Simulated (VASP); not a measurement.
# TiAl14O24 (a cell with a defect) in VASP: single point with LDA

Aim: the single point of TiAl14O24 (a cell with a defect) with LDA.

Everything below comes from runs of VASP 6.6.1. Logs are shortened: lines on timing, memory, paths and dates and some standing lists are left out, and cuts for length are marked.

### 1 The cell of the first run

The cell holds a defect, 39 atoms: a = 5.181 Å, b = 10.361 Å, c = 10.361 Å, α = 55.29°, β = 55.29°, γ = 55.29°.

### 2 Single point, LDA

INCAR

```
SYSTEM = TiAl14O24
PREC = Accurate
ENCUT = 520
EDIFF = 1E-6
ISMEAR = -1
SIGMA = 0.01
LREAL = Auto
LASPH = .True.
NELM = 120
ALGO = Normal
ISIF = 2
LWAVE = .False.
LCHARG = .True.
LELF = .True.
LVHAR = .True.
NELECT = 200.0
NBANDS = 124
GGA_COMPAT = .False.
```

KPOINTS

```
Automatic mesh
0
Gamma
  1 1 1
  0.25 0.25 0.25
```

POSCAR

```
TiAl14O24
1.0
    2.4039417600      1.3879164200      4.3742070900
   -4.8078835200      2.7758328500      8.7484141900
    0.0000000000     -5.5516656900      8.7484141900
Ti Al O
1 14 24
Direct
    0.6417157700      0.3339821200      0.3400720600
    0.1482548100      0.0757937000      0.0732232900
    0.3590417300      0.1717718300      0.1732815500
    0.6437630400      0.3276335800      0.8179925700
    0.8455548500      0.4285538600      0.9238729400
    0.1446505100      0.0828349800      0.5693643000
    0.3496314600      0.1706401800      0.6798594300
    0.6516298400      0.8171664000      0.3249250800
    0.8509590700      0.9233984400      0.4265742100
    0.1294906900      0.5654932500      0.0930920100
    0.3341896500      0.6845015600      0.1696727500
    0.6541515200      0.8220971700      0.8221650700
    0.8582338600      0.9223029300      0.9250565100
    0.1792469900      0.5678297400      0.5699604300
    0.3590467600      0.6711408300      0.6787650200
    0.4448294000      0.0264173300      0.3745665000
    0.9545936400      0.1187321800      0.2766316700
    0.0759812100      0.3657617100      0.2100814700
    0.7532150800      0.2207925200      0.0253836700
    0.2828916600      0.2605223100      0.4767212700
    0.5557718400      0.4743362100      0.1211184200
    0.4450805000      0.0266773700      0.8760927200
    0.9433266900      0.1237625600      0.7798338400
    0.0554971900      0.3745773900      0.7207904800
    0.7460416800      0.2061600600      0.5410687600
    0.2500785600      0.2756798600      0.9686432700
    0.5275208200      0.4782194300      0.6386703500
    0.4159231200      0.5418677800      0.3671256000
    0.9476442000      0.6429345300      0.2589219900
    0.0560562600      0.8806418900      0.2186015000
    0.7477029100      0.7221992800      0.0272402400
    0.2492789600      0.7794429000      0.4715561700
    0.5609883400      0.9728340000      0.1219709700
    0.4370256100      0.5289821600      0.8813114000
    0.9333859600      0.6265082200      0.7808044600
    0.0589755200      0.8744200800      0.7208566800
    0.7568039500      0.7205838600      0.5270267300
    0.2559662900      0.7854430900      0.9633521700
    0.5585462200      0.9636203700      0.6280454700
```

Potentials or basis: VASP PAW LDA potentials, release 64 (Ti_sv, Al, O).

On the command line:

```bash
$ cat potpaw_LDA.64/Ti_sv/POTCAR potpaw_LDA.64/Al/POTCAR potpaw_LDA.64/O/POTCAR > POTCAR
$ mpirun -np 1 vasp_std > vasp.out
```

OUTCAR:

```text
SYSTEM = TiAl14O24
   PREC = Accurate
   ENCUT = 520
   EDIFF = 1E-6
   ISMEAR = -1
   LREAL = Auto
   LASPH = .True.
   NELM = 120
   ISIF = 2
   NELECT = 200.0

 ion  position               nearest neighbor table
   1  0.642  0.334  0.340-  20 1.85  28 1.88  25 1.93  18 1.97  21 2.03  17 2.09   7 2.76  11 2.86
                             3 2.92
   2  0.148  0.076  0.073-  30 1.84  19 1.87  22 1.87  26 1.94  17 1.95  33 2.00   3 2.64   5 2.83
                             9 2.83  13 2.85  11 3.22   7 3.23   3 3.24
   3  0.359  0.172  0.173-  18 1.79  19 1.87  16 1.88  33 1.95  17 1.98  26 2.01   2 2.64   8 2.84
                             4 2.85   1 2.92  10 3.24   2 3.24   6 3.25
   4  0.644  0.328  0.818-  27 1.78  23 1.88  26 1.89  24 1.99  19 2.03  34 2.04   5 2.69  15 2.74
                             7 2.83   3 2.85   5 3.26  13 3.30
   5  0.846  0.429  0.924-  35 1.86  21 1.86  26 1.90  34 1.95  24 1.99  19 2.00   4 2.69   2 2.83
                            14 2.85  10 2.88  12 3.23   4 3.26
   6  0.145  0.083  0.569-  25 1.80  20 1.88  16 1.89  36 1.94  23 2.00  39 2.03   7 2.63   9 2.84
                            13 2.86   3 3.25   7 3.26  15 3.35
   7  0.350  0.171  0.680-  25 1.82  22 1.86  24 1.89  20 1.91  23 1.96  39 2.02   6 2.63   1 2.76
                            12 2.79   4 2.83   2 3.23   6 3.26  14 3.27
   8  0.652  0.817  0.325-  29 1.77  32 1.86  33 1.91  37 1.99  16 2.03  30 2.04   9 2.69  11 2.74
                            15 2.83   3 2.84  13 3.26   9 3.27
   9  0.851  0.923  0.427-  39 1.87  32 1.87  17 1.87  37 1.96  30 1.98  16 1.98   8 2.69   2 2.83
[... 23 lines left out ...]
  26  0.250  0.276  0.969-   4 1.89   5 1.90   2 1.94   3 2.01
  27  0.528  0.478  0.639-   4 1.78  14 1.85  15 1.86
  28  0.416  0.542  0.367-  14 1.82  11 1.84   1 1.88
  29  0.948  0.643  0.259-   8 1.77  10 1.83  11 1.86
  30  0.056  0.881  0.219-   2 1.84  11 1.86   9 1.98   8 2.04
  31  0.748  0.722  0.027-  11 1.90  10 1.91  13 1.98  12 1.98
  32  0.249  0.779  0.472-   8 1.86   9 1.87  14 1.98  15 2.03
  33  0.561  0.973  0.122-  13 1.88   8 1.91   3 1.95   2 2.00
  34  0.437  0.529  0.881-  15 1.87  10 1.94   5 1.95   4 2.04
  35  0.933  0.627  0.781-  12 1.82   5 1.86  15 2.04  14 2.06
  36  0.059  0.874  0.721-  15 1.89   6 1.94  13 1.98  12 1.98
  37  0.757  0.721  0.527-  15 1.89   9 1.96  14 1.96   8 1.99
  38  0.256  0.785  0.963-  12 1.83  13 1.84  11 1.95  10 2.15
  39  0.559  0.964  0.628-  12 1.84   9 1.87   7 2.02   6 2.03

  LATTYP: Found a base centered monoclinic cell.
 ALAT       =    14.1357249055
 B/A-ratio  =     0.6802457681
 C/A-ratio  =     0.3664920511
 COS(beta)  =    -0.1016821385

  Lattice vectors:

 A1 = (   7.2118252800,  -1.3879164300,  -4.3742071000)
 A2 = (   2.4039417600,   6.9395821100,  -4.3742071000)
 A3 = (   2.4039417600,   1.3879164200,   4.3742070900)

Analysis of symmetry for initial positions (statically):
=====================================================================
 Subroutine PRICEL returns:
 Original cell was already a primitive cell.

 Routine SETGRP: Setting up the symmetry group for a
 base centered monoclinic supercell.

 Subroutine GETGRP returns: Found  1 space group operations
 (whereof  1 operations were pure point group operations)
 out of a pool of  4 trial point group operations.

The static configuration has the point symmetry C_1 .

Analysis of symmetry for dynamics (positions and initial velocities):
=====================================================================
 Subroutine PRICEL returns:
 Original cell was already a primitive cell.

 Routine SETGRP: Setting up the symmetry group for a
 base centered monoclinic supercell.

 Subroutine GETGRP returns: Found  1 space group operations
 (whereof  1 operations were pure point group operations)
 out of a pool of  4 trial point group operations.

The dynamic configuration has the point symmetry C_1 .

 Subroutine INISYM returns: Found  1 space group operations
 (whereof  1 operations are pure point group operations),
 and found     1 'primitive' translations

----------------------------------------------------------------------------------------

                                     Primitive cell

  volume of cell :     350.2659

  direct lattice vectors                    reciprocal lattice vectors
     2.403941760  1.387916420  4.374207090     0.207991728  0.120084080  0.076204287
    -4.807883520  2.775832850  8.748414190    -0.103995864  0.060042040  0.038102144
     0.000000000 -5.551665690  8.748414190    -0.000000000 -0.120084080  0.038102144

  length of vectors
     5.180630815 10.361261641 10.361261640     0.251967932  0.125983966  0.125983966

  position of ions in fractional coordinates (direct lattice)
     0.641715770  0.333982120  0.340072060
     0.148254810  0.075793700  0.073223290
     0.359041730  0.171771830  0.173281550
     0.643763040  0.327633580  0.817992570
     0.845554850  0.428553860  0.923872940
     0.144650510  0.082834980  0.569364300
[... 31 lines left out ...]
     0.255966290  0.785443090  0.963352170
     0.558546220  0.963620370  0.628045470

  ion indices of the primitive-cell ions
   primitive index   ion index
                 1           1
                 2           2
                 3           3
                 4           4
                 5           5
                 6           6
[... 31 lines left out ...]
                38          38
                39          39

----------------------------------------------------------------------------------------

 KPOINTS: Automatic mesh

Automatic generation of k-mesh.
 Grid dimensions read from file:
 generate k-points for:    1    1    1

 Generating k-lattice:

  Cartesian coordinates                     Fractional coordinates (reciprocal lattice)
     0.207991728  0.120084080  0.076204287     1.000000000  0.000000000  0.000000000
    -0.103995864  0.060042040  0.038102144    -0.000000000  1.000000000  0.000000000
    -0.000000000 -0.120084080  0.038102144     0.000000000  0.000000000  1.000000000

  Length of vectors
     0.251967932  0.125983966  0.125983966

  Shift w.r.t. Gamma in fractional coordinates (k-lattice)
     0.250000000  0.250000000  0.250000000

 Subroutine IBZKPT returns following result:
 ===========================================

 Found      1 irreducible k-points:

 Following reciprocal coordinates:
            Coordinates               Weight
  0.250000  0.250000  0.250000      2.000000
   k-points           NKPTS =      1   k-points in BZ     NKDIM =      1   number of bands    NBANDS=    124
   number of dos      NEDOS =    301   number of ions     NIONS =     39
   total plane-waves  NPLWV = 256000
   dimension x,y,z NGX =    40 NGY =   80 NGZ =   80
   dimension x,y,z NGXF=    80 NGYF=  160 NGZF=  160
   ions per type =               1  14  24
   NGX,Y,Z   is equivalent  to a cutoff of  12.84, 12.84, 12.84 a.u.
   NGXF,Y,Z  is equivalent  to a cutoff of  25.67, 25.67, 25.67 a.u.
 SYSTEM =  TiAl14O24
   PREC   = accura    normal or accurate (medium, high low for compatibility)
   ISTART =      0    job   : 0-new  1-cont  2-samecut
   ICHARG =      2    charge: 1-file 2-atom 10-const
   ISPIN  =      1    spin polarized calculation?
   LNONCOLLINEAR =      F non collinear calculations
   LSORBIT =      F    spin-orbit coupling
   LASPH  =      T    aspherical Exc in radial PAW
   ENCUT  =  520.0 eV  38.22 Ry    6.18 a.u.   9.63 19.27 19.27*2*pi/ulx,y,z
   NELM   =    120;   NELMIN=  2; NELMDL= -5     # of ELM steps
   EDIFF  = 0.1E-05   stopping-criterion for ELM
   LREAL  =      T    real-space projection
   EDIFFG = 0.1E-04   stopping-criterion for IOM
   NSW    =      0    number of steps for IOM
   IBRION =     -1    ionic relax: 0-MD 1-quasi-New 2-CG
   NFREE  =      0    steps in history (QN), initial steepest desc. (CG)
   ISIF   =      2    stress and relaxation
   ISYM   =      2    0-nonsym 1-usesym 2-fastsym
   POTIM  = 0.5000    time-step for ionic-motion
   TEBEG  =    0.0;   TEEND  =   0.0 temperature during run
   PSTRESS=    0.0 pullay stress
   NELECT =     200.0000    total number of electrons
   NUPDOWN=      -1.0000    fix difference up-down
   EMIN   =  10.00;   EMAX   =-10.00  energy-range for DOS
   EFERMI =   0.00;   METHOD = LEGACY
   ISMEAR =    -1;   SIGMA  =   0.01  broadening in eV -4-tet -1-fermi 0-gaus
   EFERMI_NEDOS =   21; number of points for ismear=-14 and -15
   IALGO  =     38    algorithm
   IMIX   =      4    mixing-type and parameters
     AMIX     =   0.40;   BMIX     =  1.00
     AMIX_MAG =   1.60;   BMIX_MAG =  1.00
  volume/ion in A,a.u.               =       8.98        60.61
  Fermi-wavevector in a.u.,A,eV,Ry     =   1.358164  2.566558 25.097435  1.844609
  Thomas-Fermi vector in A             =   2.485021
   LORBIT       =      0    0 simple, 1 ext, 2 COOP (PROOUT), +10 PAW based schemes
   GGA     = CA    functional components
   LHFCALC =     F    Hartree Fock is set to
   AEXX    =    0.0000 exact exchange contribution
   IVDW    =     0    specifies the selected vdW correction
   LEPSILON=     F    determine dielectric tensor
   LRPA    =     F    only Hartree local field effects (RPA)
 non-spin polarized calculation
  energy-cutoff  :      520.00
  volume of cell :      350.27
 maximum number of plane-waves:      9444
 NGX is ok and might be reduce to    40
   NGX = 19   NGY = 39   NGZ = 39

 number of electron     200.0000005 magnetization

 Free energy of the ion-electron system (eV)
  ---------------------------------------------------
  ext. energy  EPLUGINS =         0.00000000
  ---------------------------------------------------
  free energy    TOTEN  =      -310.98816402 eV

  energy without entropy =     -310.98816402  energy(sigma->0) =     -310.98816402

 E-fermi :   6.1368     XC(G=0): -11.9766

 val. band max:        5.7327155111   @ k =   0.2500   0.2500   0.2500
 cond. band min:       8.8421474240   @ k =   0.2500   0.2500   0.2500
 fundamental gap:      3.1094319129
 Fermi energy:         6.1368343150

 k-point     1 :       0.2500    0.2500    0.2500
  band No.  band energies     occupation
      1     -49.9817      2.00000
      2     -26.7465      2.00000
      3     -26.6997      2.00000
      4     -26.6104      2.00000
      5     -13.6059      2.00000
      6     -12.6666      2.00000
[... 104 lines left out ...]
    111      14.4134      0.00000
    112      14.5478      0.00000
 [bands above 112 left out]

------------------------ aborting loop because EDIFF is reached ----------------------------------------

  FORCE on cell =-STRESS in cart. coord.  units (eV):
  Direction    XX          YY          ZZ          XY          YZ          ZX
  --------------------------------------------------------------------------------------
  -------------------------------------------------------------------------------------
  Total        5.3289529      5.5032167      8.3599491     -1.4124253     -0.1850599     -0.7114463
  in kB       24.3755615     25.1726744     38.2398675     -6.4606800     -0.8464962     -3.2542798
  external PRESSURE =      29.2627011 kB  Pullay stress =       0.0000000 kB

 VOLUME and BASIS-vectors are now :
 -----------------------------------------------------------------------------
  energy-cutoff  :      520.00
  volume of cell :      350.27
      direct lattice vectors                 reciprocal lattice vectors
     2.403941760  1.387916420  4.374207090     0.207991728  0.120084080  0.076204287
    -4.807883520  2.775832850  8.748414190    -0.103995864  0.060042040  0.038102144
     0.000000000 -5.551665690  8.748414190    -0.000000000 -0.120084080  0.038102144

 POSITION                                       TOTAL-FORCE (eV/Angst)
 -----------------------------------------------------------------------------------
     -0.06310     -0.07024      8.70390        -0.004921     -0.005053      0.088949
     -0.00801      0.00964      1.95216        -0.005241     -0.002859      0.025172
      0.03726      0.01313      4.58919        -0.031108     -0.015482     -0.014591
     -0.02766     -2.73828     12.83836         0.008881      0.015260     -0.000485
     -0.02777     -2.76588     15.53022        -0.010085     -0.009604     -0.021700
     -0.05053     -2.73022      6.33844        -0.041155      0.014933      0.030492
[... 31 lines left out ...]
     -3.16099     -2.81269     16.41883         0.028106     -0.068830      0.039093
     -3.29026     -0.03663     16.36775        -0.092347      0.005654      0.018580
 -----------------------------------------------------------------------------------
    total drift:                               -0.000608      0.010987     -0.001680

  FREE ENERGIE OF THE ION-ELECTRON SYSTEM (eV)
  ---------------------------------------------------
  free  energy   TOTEN  =      -310.9881640172 eV

  energy  without entropy=     -310.9881640172  energy(sigma->0) =     -310.98816402
```

Wall time 2.3 min (1 thread of Intel Xeon (Emerald Rapids), shared host); peak memory 0.41 GiB.

What came out:

```yaml
Free_energy: -310.9882 eV
Largest_force: 0.367 eV/Å
```

Forces in eV/Å, atoms in the order of the input:
```
Ti  -0.005 -0.005  0.089
Al  -0.005 -0.003  0.025
Al  -0.031 -0.015 -0.015
Al   0.009  0.015  0.000
Al  -0.010 -0.010 -0.022
Al  -0.041  0.015  0.030
Al  -0.009  0.032 -0.012
Al   0.021 -0.005 -0.004
Al   0.007 -0.001 -0.021
Al   0.015 -0.053  0.026
Al   0.025 -0.038 -0.023
Al  -0.001 -0.009  0.001
Al   0.000  0.007 -0.010
Al   0.031  0.030  0.023
Al   0.014  0.009 -0.034
O    0.099  0.004  0.000
O    0.012  0.081  0.019
O   -0.039 -0.048 -0.196
O   -0.040  0.078 -0.004
O    0.328 -0.014  0.165
O   -0.066 -0.043  0.039
O    0.091 -0.001 -0.006
O    0.068  0.065  0.009
O   -0.033 -0.112  0.019
O   -0.019  0.044 -0.206
O    0.054 -0.085 -0.003
O   -0.263 -0.204  0.106
O    0.066 -0.011 -0.190
O   -0.046  0.324  0.103
O   -0.043 -0.071 -0.003
O   -0.064  0.094 -0.006
O    0.033 -0.078 -0.004
O   -0.102 -0.001  0.001
O    0.101  0.012  0.003
O    0.042  0.067  0.014
O   -0.054 -0.096  0.002
O   -0.077  0.091  0.025
O    0.028 -0.069  0.039
O   -0.092  0.006  0.019
```

Caveat: the k points lie up to 1.22 Å⁻¹ apart, too coarse for converged energies, forces and pressures; the cell carries a net charge on a neutralising background, which shifts energy and pressure; the cell is charged against a uniform background, so pressure and absolute levels hang on convention.
